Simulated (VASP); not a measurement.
# HfB2 (P6/mmm) in VASP: a series of runs

HfB2 is run at these levels: LDA; tasks: single point.

Everything below comes from runs of VASP 6.6.1. Logs are shortened: lines on timing, memory, paths and dates and some standing lists are left out, and cuts for length are marked.

## 1. The cell of the first run

Symmetry: P6/mmm, No. 191, hexagonal system. The conventional cell has a = 3.140 Å, b = 3.140 Å, c = 3.480 Å, α = 90.00°, β = 90.00°, γ = 120.00°. Hf (site symmetry 6/mmm) has 12 B at 2.51 Å and 6 Hf at 3.14 Å within 3.3 Å. B (site symmetry -6m2) has 3 B at 1.81 Å within 2.4 Å.

## 2. Single point, LDA

File INCAR:

```
SYSTEM = HfB2
PREC = Accurate ; ENCUT = 500
EDIFF = 1E-6 ; ISMEAR = 0
SIGMA = 0.1 ; LREAL = .False.
LASPH = .True. ; NELM = 120
ALGO = Normal ; ISIF = 2
LWAVE = .False. ; LCHARG = .False.
GGA = CA ; NBANDS = 15
GGA_COMPAT = .False.
```

File KPOINTS:

```
Automatic mesh
0
Gamma
  6 6 6
  0 0 0
```

File POSCAR:

```
HfB2
1.0
    3.1400000000      0.0000000000      0.0000000000
   -1.5700000000      2.7193197679      0.0000000000
    0.0000000000      0.0000000000      3.4800000000
Hf B
1 2
Direct
    0.0000000000      0.0000000000      0.0000000000
    0.3333333333      0.6666666667      0.5000000000
    0.6666666667      0.3333333333      0.5000000000
```

Potentials or basis: VASP PAW LDA potentials, release 64 (Hf_pv, B).

Run with:

```console
> cat potpaw_LDA.64/Hf_pv/POTCAR potpaw_LDA.64/B/POTCAR > POTCAR
> mpirun -np 1 vasp_std > vasp.out
```

OUTCAR:

```text
SYSTEM = HfB2
   PREC = Accurate
   ENCUT = 500
   EDIFF = 1E-6
   ISMEAR = 0
   LREAL = .False.
   LASPH = .True.
   NELM = 120
   ISIF = 2
   GGA = CA

 ion  position               nearest neighbor table
   1  0.000  0.000  0.000-   2 2.51   3 2.51   2 2.51   3 2.51   3 2.51   3 2.51   2 2.51   2 2.51
                             3 2.51   3 2.51   2 2.51   2 2.51
   2  0.333  0.667  0.500-   3 1.81   3 1.81   3 1.81   1 2.51   1 2.51   1 2.51   1 2.51   1 2.51
                             1 2.51
   3  0.667  0.333  0.500-   2 1.81   2 1.81   2 1.81   1 2.51   1 2.51   1 2.51   1 2.51   1 2.51
                             1 2.51

  LATTYP: Found a hexagonal cell.
 ALAT       =     3.1400000000
 C/A-ratio  =     1.1082802548

  Lattice vectors:

 A1 = (   3.1400000000,   0.0000000000,   0.0000000000)
 A2 = (  -1.5700000000,   2.7193197679,   0.0000000000)
 A3 = (   0.0000000000,   0.0000000000,   3.4800000000)

Analysis of symmetry for initial positions (statically):
=====================================================================
 Subroutine PRICEL returns:
 Original cell was already a primitive cell.

 Routine SETGRP: Setting up the symmetry group for a
 hexagonal supercell.

 Subroutine GETGRP returns: Found 24 space group operations
 (whereof 24 operations were pure point group operations)
 out of a pool of 24 trial point group operations.

The static configuration has the point symmetry D_6h.

Analysis of symmetry for dynamics (positions and initial velocities):
=====================================================================
 Subroutine PRICEL returns:
 Original cell was already a primitive cell.

 Routine SETGRP: Setting up the symmetry group for a
 hexagonal supercell.

 Subroutine GETGRP returns: Found 24 space group operations
 (whereof 24 operations were pure point group operations)
 out of a pool of 24 trial point group operations.

The dynamic configuration has the point symmetry D_6h.

 Subroutine INISYM returns: Found 24 space group operations
 (whereof 24 operations are pure point group operations),
 and found     1 'primitive' translations

----------------------------------------------------------------------------------------

                                     Primitive cell

  volume of cell :      29.7146

  direct lattice vectors                    reciprocal lattice vectors
     3.140000000  0.000000000  0.000000000     0.318471338  0.183869512  0.000000000
    -1.570000000  2.719319768  0.000000000     0.000000000  0.367739025  0.000000000
     0.000000000  0.000000000  3.480000000     0.000000000  0.000000000  0.287356322

  length of vectors
     3.140000000  3.140000000  3.480000000     0.367739025  0.367739025  0.287356322

  position of ions in fractional coordinates (direct lattice)
     0.000000000  0.000000000  0.000000000
     0.333333333  0.666666667  0.500000000
     0.666666667  0.333333333  0.500000000

  ion indices of the primitive-cell ions
   primitive index   ion index
                 1           1
                 2           2
                 3           3

----------------------------------------------------------------------------------------

 KPOINTS: Automatic mesh

Automatic generation of k-mesh.
 Grid dimensions read from file:
 generate k-points for:    6    6    6

 Generating k-lattice:

  Cartesian coordinates                     Fractional coordinates (reciprocal lattice)
     0.053078556  0.030644919  0.000000000     0.166666667  0.000000000  0.000000000
     0.000000000  0.061289837  0.000000000     0.000000000  0.166666667  0.000000000
     0.000000000  0.000000000  0.047892720     0.000000000  0.000000000  0.166666667

  Length of vectors
     0.061289837  0.061289837  0.047892720

  Shift w.r.t. Gamma in fractional coordinates (k-lattice)
     0.000000000  0.000000000  0.000000000

 Subroutine IBZKPT returns following result:
 ===========================================

 Found     28 irreducible k-points:

 Following reciprocal coordinates:
            Coordinates               Weight
  0.000000  0.000000  0.000000      1.000000
  0.166667  0.000000  0.000000      6.000000
  0.333333  0.000000  0.000000      6.000000
  0.500000  0.000000  0.000000      3.000000
  0.166667  0.166667  0.000000      6.000000
  0.333333  0.166667  0.000000     12.000000
[... 16 lines left out ...]
  0.166667  0.000000  0.500000      6.000000
  0.333333  0.000000  0.500000      6.000000
 [... further k-points ...]
   k-points           NKPTS =     28   k-points in BZ     NKDIM =     28   number of bands    NBANDS=     15
   number of dos      NEDOS =    301   number of ions     NIONS =      3
   total plane-waves  NPLWV =  16128
   dimension x,y,z NGX =    24 NGY =   24 NGZ =   28
   dimension x,y,z NGXF=    48 NGYF=   48 NGZF=   56
   ions per type =               1   2
   NGX,Y,Z   is equivalent  to a cutoff of  12.71, 12.71, 13.38 a.u.
   NGXF,Y,Z  is equivalent  to a cutoff of  25.41, 25.41, 26.75 a.u.
 SYSTEM =  HfB2
   PREC   = accura    normal or accurate (medium, high low for compatibility)
   ISTART =      0    job   : 0-new  1-cont  2-samecut
   ICHARG =      2    charge: 1-file 2-atom 10-const
   ISPIN  =      1    spin polarized calculation?
   LNONCOLLINEAR =      F non collinear calculations
   LSORBIT =      F    spin-orbit coupling
   LASPH  =      T    aspherical Exc in radial PAW
   ENCUT  =  500.0 eV  36.75 Ry    6.06 a.u.   5.72  5.72  6.34*2*pi/ulx,y,z
   NELM   =    120;   NELMIN=  2; NELMDL= -5     # of ELM steps
   EDIFF  = 0.1E-05   stopping-criterion for ELM
   LREAL  =      F    real-space projection
   EDIFFG = 0.1E-04   stopping-criterion for IOM
   NSW    =      0    number of steps for IOM
   IBRION =     -1    ionic relax: 0-MD 1-quasi-New 2-CG
   NFREE  =      0    steps in history (QN), initial steepest desc. (CG)
   ISIF   =      2    stress and relaxation
   ISYM   =      2    0-nonsym 1-usesym 2-fastsym
   POTIM  = 0.5000    time-step for ionic-motion
   TEBEG  =    0.0;   TEEND  =   0.0 temperature during run
   PSTRESS=    0.0 pullay stress
   NELECT =      16.0000    total number of electrons
   NUPDOWN=      -1.0000    fix difference up-down
   EMIN   =  10.00;   EMAX   =-10.00  energy-range for DOS
   EFERMI =   0.00;   METHOD = LEGACY
   ISMEAR =     0;   SIGMA  =   0.10  broadening in eV -4-tet -1-fermi 0-gaus
   EFERMI_NEDOS =   21; number of points for ismear=-14 and -15
   IALGO  =     38    algorithm
   IMIX   =      4    mixing-type and parameters
     AMIX     =   0.40;   BMIX     =  1.00
     AMIX_MAG =   1.60;   BMIX_MAG =  1.00
  volume/ion in A,a.u.               =       9.90        66.84
  Fermi-wavevector in a.u.,A,eV,Ry     =   1.331860  2.516850 24.134693  1.773850
  Thomas-Fermi vector in A             =   2.460838
   LORBIT       =      0    0 simple, 1 ext, 2 COOP (PROOUT), +10 PAW based schemes
   GGA     = CA    functional components
   LHFCALC =     F    Hartree Fock is set to
   AEXX    =    0.0000 exact exchange contribution
   IVDW    =     0    specifies the selected vdW correction
   LEPSILON=     F    determine dielectric tensor
   LRPA    =     F    only Hartree local field effects (RPA)
 non-spin polarized calculation
 Gauss-broadening in eV      SIGMA  =   0.10
  energy-cutoff  :      500.00
  volume of cell :       29.71
 maximum number of plane-waves:       769
 NGX is ok and might be reduce to    24

 number of electron      15.9999998 magnetization

 Free energy of the ion-electron system (eV)
  ---------------------------------------------------
  ext. energy  EPLUGINS =         0.00000000
  ---------------------------------------------------
  free energy    TOTEN  =       -28.86475831 eV

  energy without entropy =      -28.85957481  energy(sigma->0) =      -28.86216656

 E-fermi :   7.2430     XC(G=0): -12.7225

 val. band max:        7.1576421073   @ k =   0.1667   0.1667   0.1667
 cond. band min:       7.2784361021   @ k =   0.1667   0.1667   0.1667
 fundamental gap:      0.1207939947
 Fermi energy:         7.2430013520

 k-point     1 :       0.0000    0.0000    0.0000
  band No.  band energies     occupation
      1     -22.8436      2.00000
      2     -22.3032      2.00000
      3     -22.3032      2.00000
      4      -5.9154      2.00000
      5       4.6552      2.00000
      6       4.7700      2.00000
      7       4.7700      2.00000
      8       4.9588      2.00000
      9      11.5882      0.00000
     10      11.5882      0.00000
     11      12.2587      0.00000
     12      12.2587      0.00000
     13      12.6785      0.00000
     14      12.6785      0.00000
     15      12.8273      0.00000

 k-point     2 :       0.1667    0.0000    0.0000
  band No.  band energies     occupation
      1     -22.8101      2.00000
      2     -22.5076      2.00000
      3     -22.3490      2.00000
      4      -5.3323      2.00000
      5       3.3770      2.00000
      6       4.4911      2.00000
      7       4.7211      2.00000
      8       5.1638      2.00000
      9      10.1118      0.00000
     10      11.2205      0.00000
     11      11.3063      0.00000
     12      11.9632      0.00000
     13      13.6247      0.00000
     14      14.5741      0.00000
     15      14.9148      0.00000

 k-point     3 :       0.3333    0.0000    0.0000
  band No.  band energies     occupation
      1     -22.8944      2.00000
      2     -22.7423      2.00000
      3     -22.4391      2.00000
      4      -3.7975      2.00000
      5       0.9087      2.00000
      6       3.8043      2.00000
      7       4.4487      2.00000
      8       5.2266      2.00000
      9      10.5007      0.00000
     10      10.5845      0.00000
     11      10.5904      0.00000
     12      12.2094      0.00000
     13      13.7555      0.00000
     14      16.5933      0.00000
     15      18.0317      0.00000

 k-point     4 :       0.5000    0.0000    0.0000
  band No.  band energies     occupation
      1     -23.0781      2.00000
      2     -22.7080      2.00000
      3     -22.4834      2.00000
      4      -2.0159      2.00000
      5      -1.1911      2.00000
      6       3.5373      2.00000
      7       4.2666      2.00000
      8       4.7915      2.00000
      9       9.8026      0.00000
     10      10.3142      0.00000
     11      13.2115      0.00000
     12      13.3168      0.00000
     13      14.0831      0.00000
     14      15.0288      0.00000
     15      18.6823      0.00000
[... 307 lines left out ...]
 k-point    22 :       0.0000    0.0000    0.5000
  band No.  band energies     occupation
      1     -23.1234      2.00000
      2     -22.2822      2.00000
      3     -22.2822      2.00000
      4      -3.4628      2.00000
      5      -0.6280      2.00000
      6       6.4802      2.00000
      7       6.4802      2.00000
      8       7.9363      0.00000
      9       7.9363      0.00000
     10       8.6218      0.00000
     11       8.6218      0.00000
     12       9.8027      0.00000
     13      12.7551      0.00000
     14      15.1512      0.00000
     15      18.9262      0.00000

 k-point    23 :       0.1667    0.0000    0.5000
  band No.  band energies     occupation
      1     -23.0799      2.00000
      2     -22.4795      2.00000
      3     -22.3258      2.00000
      4      -3.3272      2.00000
      5       0.2203      2.00000
      6       4.0359      2.00000
      7       4.6786      2.00000
      8       6.9204      1.99999
      9       9.4643      0.00000
     10       9.6862      0.00000
     11      10.2613      0.00000
     12      10.4375      0.00000
     13      15.0210      0.00000
     14      16.0882      0.00000
     15      18.5518      0.00000

 k-point    24 :       0.3333    0.0000    0.5000
  band No.  band energies     occupation
      1     -22.9914      2.00000
      2     -22.8546      2.00000
      3     -22.4117      2.00000
      4      -2.9131      2.00000
      5       1.4587      2.00000
      6       2.1054      2.00000
      7       3.2081      2.00000
      8       5.2810      2.00000
      9      11.0551      0.00000
     10      11.3154      0.00000
     11      11.7620      0.00000
     12      13.5220      0.00000
     13      15.8585      0.00000
     14      16.4913      0.00000
     15      18.6671      0.00000

 [... further k-points ...]

------------------------ aborting loop because EDIFF is reached ----------------------------------------

  FORCE on cell =-STRESS in cart. coord.  units (eV):
  Direction    XX          YY          ZZ          XY          YZ          ZX
  --------------------------------------------------------------------------------------
  -------------------------------------------------------------------------------------
  Total       -1.6032180     -1.6032180     -2.0737308      0.0000000     -0.0000000      0.0000000
  in kB      -86.4438280    -86.4438280   -111.8133837      0.0000000     -0.0000000      0.0000000
  external PRESSURE =     -94.9003465 kB  Pullay stress =       0.0000000 kB

 VOLUME and BASIS-vectors are now :
 -----------------------------------------------------------------------------
  energy-cutoff  :      500.00
  volume of cell :       29.71
      direct lattice vectors                 reciprocal lattice vectors
     3.140000000  0.000000000  0.000000000     0.318471338  0.183869512  0.000000000
    -1.570000000  2.719319768  0.000000000     0.000000000  0.367739025  0.000000000
     0.000000000  0.000000000  3.480000000     0.000000000  0.000000000  0.287356322

 POSITION                                       TOTAL-FORCE (eV/Angst)
 -----------------------------------------------------------------------------------
      0.00000      0.00000      0.00000        -0.000000      0.000000     -0.000000
     -0.00000      1.81288      1.74000        -0.000000      0.000000     -0.000000
      1.57000      0.90644      1.74000         0.000000      0.000000      0.000000
 -----------------------------------------------------------------------------------
    total drift:                               -0.000000      0.000000      0.000000

  FREE ENERGIE OF THE ION-ELECTRON SYSTEM (eV)
  ---------------------------------------------------
  free  energy   TOTEN  =       -28.8647583139 eV

  energy  without entropy=      -28.8595748058  energy(sigma->0) =      -28.86216656
```

It took 10 s on 1 thread of Intel Xeon 8259CL, shared host; peak memory 0.13 GiB.

Results:

| Item | Value |
| --- | --- |
| Free energy | -28.8648 eV |
| Pressure | -9.5 GPa |
| Band gap on the k mesh | zero (bands 8 and 9 overlap by 1.14 eV) |

Stress tensor (GPa, compression positive):
```
 -8.64   0.00   0.00
  0.00  -8.64   0.00
  0.00   0.00 -11.18
```

Caveat: the k points lie up to 0.39 Å⁻¹ apart, too coarse for converged energies and pressures of a metal; spin-orbit coupling is left out, which moves the levels of the heavy elements.

## 3. Single point, LDA

This run uses another cell than the first one, of 9.52 Å³/atom.

File INCAR:

```
ALGO = Normal ; EDIFF = 1E-6
ENCUT = 500 ; GGA = CA
GGA_COMPAT = False ; ISIF = 2
ISMEAR = 0 ; LASPH = True
LCHARG = True ; LELF = True
LREAL = False ; LVHAR = True
LWAVE = False ; NBANDS = 15
NELM = 120 ; PREC = Accurate
SIGMA = 0.1
```

File KPOINTS:

```
k-points
0
Gamma
  9 9 6
```

File POSCAR:

```
HfB2
1.0
    3.1058166581      0.0000000000      0.0000000000
   -1.5529083291      2.6897161254      0.0000000000
    0.0000000000      0.0000000000      3.4181350396
Hf B
1 2
Direct
    0.0000000000      0.0000000000      0.0000000000
    0.3333333333      0.6666666667      0.5000000000
    0.6666666667      0.3333333333      0.5000000000
```

Potentials or basis: VASP PAW LDA potentials, release 64 (Hf_pv, B).

Run with:

```console
> cat potpaw_LDA.64/Hf_pv/POTCAR potpaw_LDA.64/B/POTCAR > POTCAR
> mpirun -np 1 vasp_std > vasp.out
```

It took 19 s on 1 thread of Intel Xeon 8259CL, shared host; peak memory 0.15 GiB.

The run converged. Its results:

```yaml
Free_energy: -28.9447 eV
Pressure: 0.6 GPa
Band_gap_on_the_k_mesh: zero (bands 8 and 9 overlap by 0.74 eV)
```

Stress tensor (GPa, compression positive):
```
0.31 0.00 0.00
0.00 0.31 0.00
0.00 0.00 1.05
```

Levels at points of the mesh, in eV from the Fermi level:
| k point | band 6 | band 7 | band 8 | band 9 | band 10 | band 11 |
| --- | --- | --- | --- | --- | --- | --- |
| (0.00, 0.00, 0.00) | -3.07 | -3.07 | -2.66 | 4.09 | 4.09 | 4.83 |
| (0.00, 0.00, 0.50) | -1.26 | -1.26 | 0.18 | 0.18 | 0.94 | 0.94 |

Caveat: spin-orbit coupling is left out, which moves the levels of the heavy elements.

The gap in the log of VASP goes by the Fermi energy; the results here count the filled bands.